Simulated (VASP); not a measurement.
# TiH (P1) in VASP: further runs, part 2 of 2

VASP 6.6.1.

### 3 Single point, PBEsol

This run uses another cell than the first one, of 9.97 Å³/atom.

Contents of INCAR:

```
PREC = Accurate ; ENCUT = 500
EDIFF = 1E-6 ; ISMEAR = 1
SIGMA = 0.1 ; LREAL = False
LASPH = True ; NELM = 120
ALGO = Normal ; ISIF = 2
LWAVE = False ; LCHARG = False
GGA = PS ; NBANDS = 21
GGA_COMPAT = False
```

Contents of KPOINTS:

```
regular mesh
0
Gamma
  5 5 4
```

Contents of POSCAR:

```
TiH
1.0
    2.9523943185      0.0000000000      0.0000000000
    0.0000000000      2.9523943185      0.0000000000
    0.0000000000      0.0000000000      4.5757409125
Ti H
2 2
Direct
    0.5308100000      0.0181700000      0.4781000000
    0.9962100000      0.5131300000      0.0159000000
    0.0089300000      0.9767900000      0.2512800000
    0.0058400000      0.9969000000      0.7335500000
```

Potentials or basis: VASP PAW PBE potentials, release 64 (Ti_sv, H).

The run is started by

```bash
$ cat potpaw_PBE.64/Ti_sv/POTCAR potpaw_PBE.64/H/POTCAR > POTCAR
$ mpirun -np 1 vasp_std > vasp.out
```

OUTCAR:

```text
PREC = Accurate
   ENCUT = 500
   EDIFF = 1E-6
   ISMEAR = 1
   LREAL = False
   LASPH = True
   NELM = 120
   ISIF = 2
   GGA = PS

 ion  position               nearest neighbor table
   1  0.531  0.018  0.478-   3 1.76   4 1.83   3 1.86   2 2.91
   2  0.996  0.513  0.016-   3 1.74   1 2.91
   3  0.009  0.977  0.251-   2 1.74   1 1.76   1 1.86
   4  0.006  0.997  0.734-   1 1.83

  LATTYP: Found a simple tetragonal cell.
 ALAT       =     2.9523943185
 C/A-ratio  =     1.5498407119

  Lattice vectors:

 A1 = (   2.9523943185,   0.0000000000,   0.0000000000)
 A2 = (   0.0000000000,   2.9523943185,   0.0000000000)
 A3 = (   0.0000000000,   0.0000000000,   4.5757409125)

Analysis of symmetry for initial positions (statically):
=====================================================================
 Subroutine PRICEL returns:
 Original cell was already a primitive cell.

 Routine SETGRP: Setting up the symmetry group for a
 simple tetragonal supercell.

 Subroutine GETGRP returns: Found  1 space group operations
 (whereof  1 operations were pure point group operations)
[... 168 lines left out ...]

 E-fermi :   7.3982     XC(G=0): -11.5525

 val. band max:        7.3882262478   @ k =   0.4000   0.0000   0.5000
 cond. band min:       7.3989120904   @ k =  -0.2000   0.2000   0.5000
 fundamental gap:      0.0106858426
 Fermi energy:         7.3981906623

 k-point     1 :       0.0000    0.0000    0.0000
  band No.  band energies     occupation
      1     -49.3274      2.00000
      2     -49.2149      2.00000
      3     -25.8834      2.00000
      4     -25.5705      2.00000
      5     -25.5292      2.00000
      6     -25.4182      2.00000
[... 565 lines left out ...]
     20      11.2539      0.00000
     21      14.6370      0.00000

 [... further k-points ...]

------------------------ aborting loop because EDIFF is reached ----------------------------------------

  FORCE on cell =-STRESS in cart. coord.  units (eV):
  Direction    XX          YY          ZZ          XY          YZ          ZX
  --------------------------------------------------------------------------------------
  -------------------------------------------------------------------------------------
  Total       -0.2998643     -1.0405403     -0.4090991     -0.0294420      0.6224975     -0.0863675
  in kB      -12.0455105    -41.7983706    -16.4334596     -1.1826813     25.0056437     -3.4693725
  external PRESSURE =     -23.4257802 kB  Pullay stress =       0.0000000 kB

 VOLUME and BASIS-vectors are now :
 -----------------------------------------------------------------------------
  energy-cutoff  :      500.00
  volume of cell :       39.89
      direct lattice vectors                 reciprocal lattice vectors
     2.952394319  0.000000000  0.000000000     0.338708144  0.000000000  0.000000000
     0.000000000  2.952394319  0.000000000     0.000000000  0.338708144  0.000000000
     0.000000000  0.000000000  4.575740912     0.000000000  0.000000000  0.218543842

 POSITION                                       TOTAL-FORCE (eV/Angst)
 -----------------------------------------------------------------------------------
      1.56716      0.05365      2.18766        -0.944121     -0.143899      0.855450
      2.94120      1.51496      0.07275         0.218917     -0.773889     -1.215469
      0.02636      2.88387      1.14979         0.435208      0.748518     -0.059502
      0.01724      2.94324      3.35653         0.289996      0.169270      0.419521
 -----------------------------------------------------------------------------------
    total drift:                               -0.000106     -0.000150     -0.000226

  FREE ENERGIE OF THE ION-ELECTRON SYSTEM (eV)
  ---------------------------------------------------
  free  energy   TOTEN  =       -24.7709914059 eV

  energy  without entropy=      -24.7707044984  energy(sigma->0) =      -24.77089577
```

OSZICAR:

```text
N       E                     dE             d eps       ncg     rms          rms(c)
DAV:   1     0.275828847320E+03    0.27583E+03   -0.13300E+04  2142   0.146E+03
DAV:   2     0.234315010319E+01   -0.27349E+03   -0.26738E+03  2162   0.431E+02
DAV:   3    -0.273475937184E+02   -0.29691E+02   -0.29379E+02  3936   0.120E+02
DAV:   4    -0.288653045149E+02   -0.15177E+01   -0.15143E+01  2620   0.268E+01
DAV:   5    -0.289385742489E+02   -0.73270E-01   -0.73267E-01  3186   0.438E+00    0.169E+01
DAV:   6    -0.248958367203E+02    0.40427E+01   -0.12234E+01  2518   0.359E+01    0.364E+00
DAV:   7    -0.248689267898E+02    0.26910E-01   -0.23193E+00  3259   0.126E+01    0.338E+00
DAV:   8    -0.247753819237E+02    0.93545E-01   -0.90593E-01  2848   0.680E+00    0.197E+00
DAV:   9    -0.247696247726E+02    0.57572E-02   -0.13708E-01  2620   0.410E+00    0.676E-01
DAV:  10    -0.247707051437E+02   -0.10804E-02   -0.27164E-02  2802   0.159E+00    0.213E-01
DAV:  11    -0.247708835933E+02   -0.17845E-03   -0.31201E-03  2844   0.632E-01    0.807E-02
DAV:  12    -0.247709990911E+02   -0.11550E-03   -0.31579E-04  2843   0.186E-01    0.197E-02
DAV:  13    -0.247709923831E+02    0.67080E-05   -0.30262E-05  3123   0.544E-02    0.855E-03
DAV:  14    -0.247709914059E+02    0.97724E-06   -0.24730E-06  2129   0.158E-02
   1 F= -.24770991E+02 E0= -.24770896E+02  d E =-.286907E-03
```

stdout:

```text
POSCAR found type information on POSCAR TiH
 POSCAR found :  2 types and       4 ions
 scaLAPACK will be used
 -----------------------------------------------------------------------------
|                                                                             |
|                                                                             |
|     You enforced a specific xc type in the INCAR file but a different       |
|     I HOPE YOU KNOW WHAT YOU ARE DOING!                                     |
|                                                                             |
 -----------------------------------------------------------------------------

 LDA part: xc-table for (Slater+PW92), standard interpolation
 POSCAR, INCAR and KPOINTS ok, starting setup
 FFT: planning ... GRIDC
 FFT: planning ... GRID_SOFT
 FFT: planning ... GRID
 WAVECAR not read
 entering main loop
```

It took 55 s on 1 thread of Intel Xeon 8259CL, shared host; peak memory 0.17 GiB.

Results:

```
Free energy            : -24.7710 eV
Pressure               : -2.3 GPa
Largest force          : 1.457 eV/Å
Band gap on the k mesh : zero (bands 13 and 14 overlap by 0.39 eV)
```

Forces in eV/Å, atoms in the order of the input:
```
Ti  -0.944 -0.144  0.855
Ti   0.219 -0.774 -1.215
H    0.435  0.749 -0.060
H    0.290  0.169  0.420
```

Stress tensor (GPa, compression positive):
```
-1.20 -0.12 -0.35
-0.12 -4.18  2.50
-0.35  2.50 -1.64
```

Caveat: the k points lie up to 0.43 Å⁻¹ apart; the PAW data sets were made with another functional, which shifts forces and pressure a little.
